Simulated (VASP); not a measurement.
# AlCu (Fm-3m) in VASP: further runs

AlCu is run at these levels: PBE; tasks: single point, relaxation of cell and atoms.

Program: VASP 6.6.1. These are calculated values, not measurements. Logs are shortened: lines on timing, memory, paths and dates and some standing lists are left out, and cuts for length are marked.

**1. The cell of the first run**

The structure is cubic, space group Fm-3m (No. 225). The conventional cell has a = 4.648 Å, b = 4.648 Å, c = 4.648 Å, α = 90.00°, β = 90.00°, γ = 90.00°. Al (site symmetry m-3m) has 6 Cu at 2.32 Å within 3.1 Å. Cu (site symmetry m-3m) has 6 Al at 2.32 Å within 3.1 Å.

The cell was generated, and may not be a known phase.

**2. Single point, PBE**

Contents of INCAR:

```
SYSTEM = AlCu
ALGO = Normal
EDIFF = 1E-6
ENCUT = 600
GGA = PE
GGA_COMPAT = .FALSE.
ISIF = 2
ISMEAR = 0
LASPH = .TRUE.
LCHARG = .FALSE.
LREAL = .FALSE.
LWAVE = .FALSE.
NBANDS = 14
NELM = 120
PREC = Accurate
SIGMA = 0.1
```

Contents of KPOINTS:

```
k-points
0
G
  6 6 6
  0 0 0
```

Contents of POSCAR:

```
AlCu
1.0
    0.0000000000      2.3238485500      2.3238485500
    2.3238485500      0.0000000000      2.3238485500
    2.3238485500      2.3238485500      0.0000000000
Al Cu
1 1
Direct
    0.0000000000      0.0000000000      0.0000000000
    0.5000000000      0.5000000000      0.5000000000
```

Potentials or basis: VASP PAW PBE potentials, release 64 (Al, Cu).

Launch:

```
> cat potpaw_PBE.64/Al/POTCAR potpaw_PBE.64/Cu/POTCAR > POTCAR
> mpirun -np 1 vasp_std > vasp.out
```

OUTCAR:

```text
SYSTEM = AlCu
   EDIFF = 1E-6
   ENCUT = 600
   GGA = PE
   ISIF = 2
   ISMEAR = 0
   LASPH = .TRUE.
   LREAL = .FALSE.
   NELM = 120
   PREC = Accurate

 ion  position               nearest neighbor table
   1  0.000  0.000  0.000-   2 2.32   2 2.32   2 2.32   2 2.32   2 2.32   2 2.32
   2  0.500  0.500  0.500-   1 2.32   1 2.32   1 2.32   1 2.32   1 2.32   1 2.32

  LATTYP: Found a face centered cubic cell.
 ALAT       =     4.6476971000

  Lattice vectors:

 A1 = (   0.0000000000,   2.3238485500,   2.3238485500)
 A2 = (   2.3238485500,   0.0000000000,   2.3238485500)
 A3 = (   2.3238485500,   2.3238485500,   0.0000000000)

Analysis of symmetry for initial positions (statically):
=====================================================================
 Subroutine PRICEL returns:
 Original cell was already a primitive cell.

 Routine SETGRP: Setting up the symmetry group for a
 face centered cubic supercell.

 Subroutine GETGRP returns: Found 48 space group operations
 (whereof 48 operations were pure point group operations)
 out of a pool of 48 trial point group operations.

The static configuration has the point symmetry O_h .

Analysis of symmetry for dynamics (positions and initial velocities):
=====================================================================
 Subroutine PRICEL returns:
 Original cell was already a primitive cell.

 Routine SETGRP: Setting up the symmetry group for a
 face centered cubic supercell.

 Subroutine GETGRP returns: Found 48 space group operations
 (whereof 48 operations were pure point group operations)
 out of a pool of 48 trial point group operations.

The dynamic configuration has the point symmetry O_h .

 Subroutine INISYM returns: Found 48 space group operations
 (whereof 48 operations are pure point group operations),
 and found     1 'primitive' translations

----------------------------------------------------------------------------------------

                                     Primitive cell

  volume of cell :      25.0988

  direct lattice vectors                    reciprocal lattice vectors
     0.000000000  2.323848550  2.323848550    -0.215160321  0.215160321  0.215160321
     2.323848550  0.000000000  2.323848550     0.215160321 -0.215160321  0.215160321
     2.323848550  2.323848550  0.000000000     0.215160321  0.215160321 -0.215160321

  length of vectors
     3.286418136  3.286418136  3.286418136     0.372668608  0.372668608  0.372668608

  position of ions in fractional coordinates (direct lattice)
     0.000000000  0.000000000  0.000000000
     0.500000000  0.500000000  0.500000000

  ion indices of the primitive-cell ions
   primitive index   ion index
                 1           1
                 2           2

----------------------------------------------------------------------------------------

 KPOINTS: k-points

Automatic generation of k-mesh.
 Grid dimensions read from file:
 generate k-points for:    6    6    6

 Generating k-lattice:

  Cartesian coordinates                     Fractional coordinates (reciprocal lattice)
    -0.035860054  0.035860054  0.035860054     0.166666667  0.000000000  0.000000000
     0.035860054 -0.035860054  0.035860054     0.000000000  0.166666667  0.000000000
     0.035860054  0.035860054 -0.035860054     0.000000000  0.000000000  0.166666667

  Length of vectors
     0.062111435  0.062111435  0.062111435

  Shift w.r.t. Gamma in fractional coordinates (k-lattice)
     0.000000000  0.000000000  0.000000000

 Subroutine IBZKPT returns following result:
 ===========================================

 Found     16 irreducible k-points:

 Following reciprocal coordinates:
            Coordinates               Weight
  0.000000  0.000000  0.000000      1.000000
  0.166667  0.000000  0.000000      8.000000
  0.333333  0.000000  0.000000      8.000000
  0.500000  0.000000  0.000000      4.000000
  0.166667  0.166667  0.000000      6.000000
  0.333333  0.166667  0.000000     24.000000
[... 8 lines left out ...]
 -0.333333  0.333333  0.166667     24.000000
 -0.333333  0.500000  0.166667     12.000000
   k-points           NKPTS =     16   k-points in BZ     NKDIM =     16   number of bands    NBANDS=     14
   number of dos      NEDOS =    301   number of ions     NIONS =      2
   total plane-waves  NPLWV =  21952
   dimension x,y,z NGX =    28 NGY =   28 NGZ =   28
   dimension x,y,z NGXF=    56 NGYF=   56 NGZF=   56
   ions per type =               1   1
   NGX,Y,Z   is equivalent  to a cutoff of  14.16, 14.16, 14.16 a.u.
   NGXF,Y,Z  is equivalent  to a cutoff of  28.33, 28.33, 28.33 a.u.
 SYSTEM =  AlCu
   PREC   = accura    normal or accurate (medium, high low for compatibility)
   ISTART =      0    job   : 0-new  1-cont  2-samecut
   ICHARG =      2    charge: 1-file 2-atom 10-const
   ISPIN  =      1    spin polarized calculation?
   LNONCOLLINEAR =      F non collinear calculations
   LSORBIT =      F    spin-orbit coupling
   LASPH  =      T    aspherical Exc in radial PAW
   ENCUT  =  600.0 eV  44.10 Ry    6.64 a.u.   6.56  6.56  6.56*2*pi/ulx,y,z
   NELM   =    120;   NELMIN=  2; NELMDL= -5     # of ELM steps
   EDIFF  = 0.1E-05   stopping-criterion for ELM
   LREAL  =      F    real-space projection
   EDIFFG = 0.1E-04   stopping-criterion for IOM
   NSW    =      0    number of steps for IOM
   IBRION =     -1    ionic relax: 0-MD 1-quasi-New 2-CG
   NFREE  =      0    steps in history (QN), initial steepest desc. (CG)
   ISIF   =      2    stress and relaxation
   ISYM   =      2    0-nonsym 1-usesym 2-fastsym
   POTIM  = 0.5000    time-step for ionic-motion
   TEBEG  =    0.0;   TEEND  =   0.0 temperature during run
   PSTRESS=    0.0 pullay stress
   NELECT =      14.0000    total number of electrons
   NUPDOWN=      -1.0000    fix difference up-down
   EMIN   =  10.00;   EMAX   =-10.00  energy-range for DOS
   EFERMI =   0.00;   METHOD = LEGACY
   ISMEAR =     0;   SIGMA  =   0.10  broadening in eV -4-tet -1-fermi 0-gaus
   EFERMI_NEDOS =   21; number of points for ismear=-14 and -15
   IALGO  =     38    algorithm
   IMIX   =      4    mixing-type and parameters
     AMIX     =   0.40;   BMIX     =  1.00
     AMIX_MAG =   1.60;   BMIX_MAG =  1.00
  volume/ion in A,a.u.               =      12.55        84.69
  Fermi-wavevector in a.u.,A,eV,Ry     =   1.347617  2.546626 24.709140  1.816071
  Thomas-Fermi vector in A             =   2.475353
   LORBIT       =      0    0 simple, 1 ext, 2 COOP (PROOUT), +10 PAW based schemes
   GGA     = PE    functional components
   LHFCALC =     F    Hartree Fock is set to
   AEXX    =    0.0000 exact exchange contribution
   IVDW    =     0    specifies the selected vdW correction
   LEPSILON=     F    determine dielectric tensor
   LRPA    =     F    only Hartree local field effects (RPA)
 non-spin polarized calculation
 Gauss-broadening in eV      SIGMA  =   0.10
  energy-cutoff  :      600.00
  volume of cell :       25.10
 maximum number of plane-waves:       869
 NGX is ok and might be reduce to    28
   NGX = 13   NGY = 13   NGZ = 13

 number of electron      13.9999991 magnetization

 Free energy of the ion-electron system (eV)
  ---------------------------------------------------
  ext. energy  EPLUGINS =         0.00000000
  ---------------------------------------------------
  free energy    TOTEN  =        -6.33349665 eV

  energy without entropy =       -6.32850087  energy(sigma->0) =       -6.33099876

 E-fermi :   9.3852     XC(G=0): -11.7530

 val. band max:        9.3123457075   @ k =   0.5000   0.3333   0.1667
 cond. band min:       9.5172644588   @ k =   0.5000   0.3333   0.1667
 fundamental gap:      0.2049187513
 Fermi energy:         9.3852468217

 k-point     1 :       0.0000    0.0000    0.0000
  band No.  band energies     occupation
      1      -2.0386      2.00000
      2       4.8512      2.00000
      3       4.8512      2.00000
      4       4.8512      2.00000
      5       4.8890      2.00000
      6       4.8890      2.00000
      7      16.1912      0.00000
      8      16.1912      0.00000
      9      16.1912      0.00000
     10      19.4263      0.00000
     11      19.4263      0.00000
     12      19.4263      0.00000
     13      20.8752      0.00000
     14      24.2411      0.00000

 k-point     2 :       0.1667    0.0000    0.0000
  band No.  band energies     occupation
      1      -1.4535      2.00000
      2       4.7288      2.00000
      3       4.7911      2.00000
      4       4.7911      2.00000
      5       4.9917      2.00000
      6       4.9917      2.00000
      7      12.6747      0.00000
      8      15.7675      0.00000
      9      15.7675      0.00000
     10      18.8971      0.00000
     11      20.3322      0.00000
     12      20.3322      0.00000
     13      21.3397      0.00000
     14      21.3397      0.00000

 k-point     3 :       0.3333    0.0000    0.0000
  band No.  band energies     occupation
      1       0.2397      2.00000
      2       4.3240      2.00000
      3       4.6187      2.00000
      4       4.6188      2.00000
      5       5.2729      2.00000
      6       5.2729      2.00000
      7       8.3227      2.00000
      8      15.4213      0.00000
      9      15.4213      0.00000
     10      18.1622      0.00000
     11      18.1622      0.00000
     12      18.4864      0.00000
     13      22.1532      0.00000
     14      23.8744      0.00000
[... 188 lines left out ...]
 k-point    15 :      -0.3333    0.3333    0.1667
  band No.  band energies     occupation
      1       3.2760      2.00000
      2       3.6237      2.00000
      3       4.3723      2.00000
      4       4.7662      2.00000
      5       5.4668      2.00000
      6       6.4418      2.00000
      7       6.4506      2.00000
      8       9.7223      0.00000
      9      10.5087      0.00000
     10      18.5536      0.00000
     11      19.2574      0.00000
     12      22.3977      0.00000
     13      22.7461      0.00000
     14      26.2730      0.00000

 k-point    16 :      -0.3333    0.5000    0.1667
  band No.  band energies     occupation
      1       3.1549      2.00000
      2       4.2203      2.00000
      3       4.3976      2.00000
      4       4.8684      2.00000
      5       5.5665      2.00000
      6       6.5784      2.00000
      7       7.2984      2.00000
      8       8.6491      2.00000
      9       9.0765      1.99999
     10      17.7965      0.00000
     11      17.9555      0.00000
     12      23.3903      0.00000
     13      23.6782      0.00000
     14      29.0976      0.00000

------------------------ aborting loop because EDIFF is reached ----------------------------------------

  FORCE on cell =-STRESS in cart. coord.  units (eV):
  Direction    XX          YY          ZZ          XY          YZ          ZX
  --------------------------------------------------------------------------------------
  -------------------------------------------------------------------------------------
  Total        5.6815633      5.6815633      5.6815633     -0.0000000     -0.0000000     -0.0000000
  in kB      362.6811401    362.6811401    362.6811401     -0.0000000     -0.0000000     -0.0000000
  external PRESSURE =     362.6811401 kB  Pullay stress =       0.0000000 kB

 VOLUME and BASIS-vectors are now :
 -----------------------------------------------------------------------------
  energy-cutoff  :      600.00
  volume of cell :       25.10
      direct lattice vectors                 reciprocal lattice vectors
     0.000000000  2.323848550  2.323848550    -0.215160321  0.215160321  0.215160321
     2.323848550  0.000000000  2.323848550     0.215160321 -0.215160321  0.215160321
     2.323848550  2.323848550  0.000000000     0.215160321  0.215160321 -0.215160321

 POSITION                                       TOTAL-FORCE (eV/Angst)
 -----------------------------------------------------------------------------------
      0.00000      0.00000      0.00000         0.000000      0.000000     -0.000000
      2.32385      2.32385      2.32385        -0.000000     -0.000000      0.000000
 -----------------------------------------------------------------------------------
    total drift:                                0.000000      0.000000      0.000000

  FREE ENERGIE OF THE ION-ELECTRON SYSTEM (eV)
  ---------------------------------------------------
  free  energy   TOTEN  =        -6.3334966544 eV

  energy  without entropy=       -6.3285008666  energy(sigma->0) =       -6.33099876
```

Run time: 11 s. Hardware: 1 thread of Intel Xeon 8481C, shared host; peak memory 0.15 GiB.

Results:

```
Free energy            : -6.3335 eV
Pressure               : 36.3 GPa
Band gap on the k mesh : zero (bands 7 and 8 overlap by 8.22 eV)
```

Levels at points of the mesh, in eV from the Fermi level:
```csv
k point,band 4,band 5,band 6,band 7,band 8,band 9,band 10,band 11
"(0.00, 0.00, 0.00)",-4.53,-4.50,-4.50,6.81,6.81,6.81,10.04,10.04
"(0.50, 0.00, 0.00)",-4.85,-3.96,-3.96,-3.04,6.07,6.07,7.71,7.71
"(0.50, 0.50, 0.00)",-4.23,-3.82,-3.82,-2.05,1.09,1.09,5.25,5.39
```

Caveat: the k points lie up to 0.39 Å⁻¹ apart, too coarse for converged energies and pressures of a metal.

(Part 1 of 2 ends here.)

The gap in the log of VASP goes by the Fermi energy; the results here count the filled bands.